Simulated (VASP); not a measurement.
## SnS2 (m.a): single point with PBE+D3(BJ)

The system is SnS2 (m.a), a slab with vacuum.

```
S Sn
1.0
     3.65643    0.00000    0.00000
    -1.82821    3.16656    0.00000
     0.00000    0.00000   24.06000
S Sn
2 1
Cartesian
  0.0000 2.1110 7.6089
  1.8282 1.0555 10.5793
  0.0000 0.0000 9.0946
```

```json
{
 "Program": "VASP 6.6.1",
 "Task": "single point",
 "Functional": "PBE",
 "Dispersion": "D3(BJ)",
 "Potentials or basis": "VASP PAW PBE potentials, release 64 (S, Sn_d)",
 "Cutoff": "400 eV",
 "k mesh": "12 × 12 × 1",
 "Occupations": "gaussian, width 0.04 eV",
 "Spin": "no spin polarisation",
 "Dipole correction": "yes",
 "Further INCAR settings": "ALGO = Normal; EDIFF = 1e-06; NBANDS = 20; NELMDL = -8"
}
```

The largest force is 0.019 eV/Å. The band gap on the k mesh is 1.58 eV, indirect (least direct gap 1.84 eV) and the dispersion energy per atom is -0.233 eV.

Forces in eV/Å, atoms in the order of the input:
```
S    0.000  0.000 -0.008
S    0.000  0.000  0.019
Sn   0.000  0.000 -0.010
```

Levels at points of the mesh, in eV from the valence-band top:
| k point | band 11 | band 12 | band 13 | band 14 | band 15 | band 16 |
| --- | --- | --- | --- | --- | --- | --- |
| (0.00, 0.00, 0.00) | -0.46 | -0.08 | -0.08 | 2.48 | 3.89 | 5.49 |
| (0.50, 0.00, 0.00) | -2.06 | -0.53 | -0.26 | 1.58 | 4.80 | 6.31 |

It took 2.6 min on 1 thread of AMD EPYC 7R13, with other jobs on the host, peak memory 0.29 GiB.

Caveat: spin-orbit coupling is left out, which moves the levels of the heavy elements.
